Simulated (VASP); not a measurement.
# Mn3Cr (Fm-3m) in VASP: further runs, part 2 of 2

VASP 6.6.1.

### 4 Relaxation of cell and atoms, PBE

This run uses another cell than the first one, of 11.56 Å³/atom.

File INCAR:

```
SYSTEM = Mn3Cr
PREC = Accurate
ENCUT = 600
EDIFF = 1E-6
ISMEAR = 0
SIGMA = 0.1
LREAL = .FALSE.
LASPH = .TRUE.
NELM = 100
ALGO = Fast
ISIF = 3
LWAVE = .FALSE.
LCHARG = .FALSE.
GGA = PE
IBRION = 2
NSW = 80
EDIFFG = -0.01
```

File KPOINTS:

```
regular mesh
0
G
  12 12 12
  0 0 0
```

File POSCAR:

```
Mn3Cr
1.0
    0.0000000000      2.8490298693      2.8490298693
    2.8490298693      0.0000000000      2.8490298693
    2.8490298693      2.8490298693      0.0000000000
Mn Cr
3 1
Direct
    0.2500000000      0.2500000000      0.2500000000
    0.7500000000      0.7500000000      0.7500000000
    0.5000000000      0.5000000000      0.5000000000
    0.0000000000      0.0000000000      0.0000000000
```

Run with:

```sh
$ cat potpaw_PBE.64/Mn_pv/POTCAR potpaw_PBE.64/Cr_pv/POTCAR > POTCAR
$ mpirun -np 1 vasp_std > vasp.out
```

It took 17 min on 1 thread of Intel Xeon 8259CL, shared host; peak memory 0.27 GiB.

Results (log left out):

```yaml
Free_energy: -36.0552 eV
Relaxed_volume: 10.95 Å³/atom
Relaxed_cell: a = 3.957 Å, b = 3.957 Å, c = 3.957 Å, α = 60.00°, β = 60.00°, γ = 60.00°
Space_group_after_relaxing_to_0.1_Å: Fm-3m (No. 225)
Energy_gained_by_relaxing: 26.2 meV/atom
Ionic_steps: 6
Pressure_after_relaxing: 0.0 GPa
Band_gap_on_the_k_mesh: zero (an odd number of electrons rules out a gap without spin polarisation)
```

The path:
```csv
step,energy change (eV),largest force (eV/Å),pressure (GPa),volume (Å³)
1,0.0000,0.0000,-13.12,46.25
2,0.1939,0.0000,28.73,40.20
3,-0.1046,0.0000,-0.54,43.87
4,-0.1046,0.0000,0.20,43.79
5,-0.1046,0.0000,-0.35,43.87
6,-0.1046,0.0000,-0.01,43.82
```

Final structure:
```
Mn Cr
1.0
     0.00000    2.79813    2.79813
     2.79813    0.00000    2.79813
     2.79813    2.79813    0.00000
Mn Cr
3 1
Cartesian
  1.3991 1.3991 1.3991
  4.1972 4.1972 4.1972
  2.7981 2.7981 2.7981
  2.7981 2.7981 0.0000
```

Levels at points of the mesh, in eV from the Fermi level:
```tsv
k point	band 23	band 24	band 25	band 26	band 27	band 28
(0.00, 0.00, 0.00)	-1.48	-1.48	0.36	0.36	0.64	0.64
(0.50, 0.00, 0.00)	-2.49	-2.48	0.29	0.29	0.66	0.66
(0.50, 0.50, 0.00)	-0.87	-0.87	-0.13	0.09	0.50	0.54
```

Caveat: the run has no spin polarisation. Spin polarisation is off, so any magnetic state and its effect on volume and gap are missing.

### 5 Single point, PBE, collinear spin, ferromagnetic start

This run uses another cell than the first one, of 11.21 Å³/atom.

File INCAR:

```
  ALGO = Fast
  EDIFF = 1E-6
  ENCUT = 520
  GGA = PE
  ISIF = 2
  ISMEAR = 0
  ISPIN = 2
  LASPH = T
  LCHARG = F
  LMAXMIX = 4
  LORBIT = 11
  LREAL = F
  LWAVE = F
  MAGMOM = 4 4 4 3
  NBANDS = 38
  NELM = 150
  PREC = Accurate
  SIGMA = 0.1
```

File KPOINTS:

```
k-points
0
Gamma
  12 12 12
```

File POSCAR:

```
Mn3Cr
1.0
    0.0000000000      2.8194219417      2.8194219417
    2.8194219417      0.0000000000      2.8194219417
    2.8194219417      2.8194219417      0.0000000000
Mn Cr
3 1
Direct
    0.2500000000      0.2500000000      0.2500000000
    0.7500000000      0.7500000000      0.7500000000
    0.5000000000      0.5000000000      0.5000000000
    0.0000000000      0.0000000000      0.0000000000
```

Potentials or basis: VASP PAW PBE potentials, release 64 (Mn_pv, Cr_pv).

Run with:

```sh
$ cat potpaw_PBE.64/Mn_pv/POTCAR potpaw_PBE.64/Cr_pv/POTCAR > POTCAR
$ mpirun -np 1 vasp_std > vasp.out
```

OUTCAR:

```text
EDIFF = 1E-6
   ENCUT = 520
   GGA = PE
   ISIF = 2
   ISMEAR = 0
   ISPIN = 2
   LASPH = T
   LORBIT = 11
   LREAL = F
   NELM = 150
   PREC = Accurate

 ion  position               nearest neighbor table
   1  0.250  0.250  0.250-   4 2.44   4 2.44   4 2.44   3 2.44   4 2.44   3 2.44   3 2.44   3 2.44
                             2 2.82   2 2.82   2 2.82   2 2.82   2 2.82   2 2.82
   2  0.750  0.750  0.750-   3 2.44   3 2.44   3 2.44   3 2.44   4 2.44   4 2.44   4 2.44   4 2.44
                             1 2.82   1 2.82   1 2.82   1 2.82   1 2.82   1 2.82
[... 2161 lines left out ...]
      direct lattice vectors                 reciprocal lattice vectors
     0.000000000  2.819421942  2.819421942    -0.177341317  0.177341317  0.177341317
     2.819421942  0.000000000  2.819421942     0.177341317 -0.177341317  0.177341317
     2.819421942  2.819421942  0.000000000     0.177341317  0.177341317 -0.177341317

 POSITION                                       TOTAL-FORCE (eV/Angst)
 -----------------------------------------------------------------------------------
      1.40971      1.40971      1.40971         0.000000      0.000000      0.000000
      4.22913      4.22913      4.22913        -0.000000     -0.000000     -0.000000
      2.81942      2.81942      2.81942         0.000000     -0.000000      0.000000
      0.00000      0.00000      0.00000         0.000000     -0.000000      0.000000
 -----------------------------------------------------------------------------------
    total drift:                                0.000000     -0.000000      0.000000

  FREE ENERGIE OF THE ION-ELECTRON SYSTEM (eV)
  ---------------------------------------------------
  free  energy   TOTEN  =       -36.1810047466 eV

  energy  without entropy=      -36.1498740268  energy(sigma->0) =      -36.16543939

 total charge

# of ion       s       p       d       tot
------------------------------------------
    1        0.409   6.388   5.153  11.950
    2        0.409   6.388   5.153  11.950
    3        0.407   6.396   5.092  11.895
    4        0.440   6.403   4.169  11.013
--------------------------------------------------
tot          1.665  25.575  19.567  46.807

 magnetization (x)

# of ion       s       p       d       tot
------------------------------------------
    1       -0.009  -0.010   0.073   0.055
    2       -0.009  -0.010   0.073   0.055
    3        0.013   0.016   2.127   2.156
    4       -0.000  -0.015   0.423   0.409
--------------------------------------------------
tot         -0.005  -0.018   2.696   2.674
```

OSZICAR:

```text
N       E                     dE             d eps       ncg     rms          rms(c)
DAV:   1     0.633945443816E+03    0.63395E+03   -0.28317E+04 11008   0.185E+03
DAV:   2     0.223684301252E+01   -0.63171E+03   -0.60485E+03 10956   0.530E+02
DAV:   3    -0.357548486491E+02   -0.37992E+02   -0.36663E+02 11430   0.149E+02
[... 14 lines left out ...]
RMM:  18    -0.361809258358E+02   -0.34618E-03   -0.87181E-04 12177   0.166E-01    0.549E-02
RMM:  19    -0.361809856419E+02   -0.59806E-04   -0.25125E-04 13313   0.818E-02    0.240E-02
RMM:  20    -0.361810006636E+02   -0.15022E-04   -0.69444E-05 13616   0.378E-02    0.179E-02
RMM:  21    -0.361810034389E+02   -0.27753E-05   -0.19721E-05 12807   0.211E-02    0.984E-03
RMM:  22    -0.361810044428E+02   -0.10039E-05   -0.54899E-06 10572   0.105E-02    0.386E-03
RMM:  23    -0.361810047466E+02   -0.30387E-06   -0.18745E-06  8601   0.519E-03
   1 F= -.36181005E+02 E0= -.36165439E+02  d E =-.311307E-01  mag=     2.7030
```

Wall time 11 min (1 thread of Intel Xeon 8259CL, shared host); peak memory 0.31 GiB.

Results:

```
Free energy                                           : -36.1810 eV
Pressure                                              : 0.0 GPa
Net moment                                            : 2.70 μB per cell
Site moments                                          : Mn +0.06, +2.16 (each value once); Cr +0.41 μB
Valence electrons inside the program's atomic spheres : Mn 11.95, 11.89 (each value once); Cr 11.01
```

### 6 Summary

| task | level | spin | cell | cutoff (eV) | gap on the mesh (eV) | pressure (GPa) |
| --- | --- | --- | --- | --- | --- | --- |
| single point | PBE | off | a = 3.958 Å, angles 60.0°, 4 atoms | 520 | none | -0.1 |
| single point | r2SCAN | off | a = 4.029 Å, angles 60.0°, 4 atoms | 520 | none | -19.1 |
| relaxation of cell and atoms | PBE | off | relaxed from a = 4.029 Å, angles 60.0°, 4 atoms | 600 | none | 0.0 |
| single point | PBE | collinear, ferromagnetic start | a = 3.987 Å, angles 60.0°, 4 atoms | 520 | none | 0.0 |

Alike in all rows: potentials or basis VASP PAW PBE potentials, release 64 (Mn_pv, Cr_pv); k mesh 12 × 12 × 12; smearing gaussian 0.1 eV.

Caveats: the cell stands under tension (at least some runs); the PAW data sets were made with another functional, which shifts forces and pressure a little (at least some runs).

Absolute energies hang on the potentials; compare differences alone.
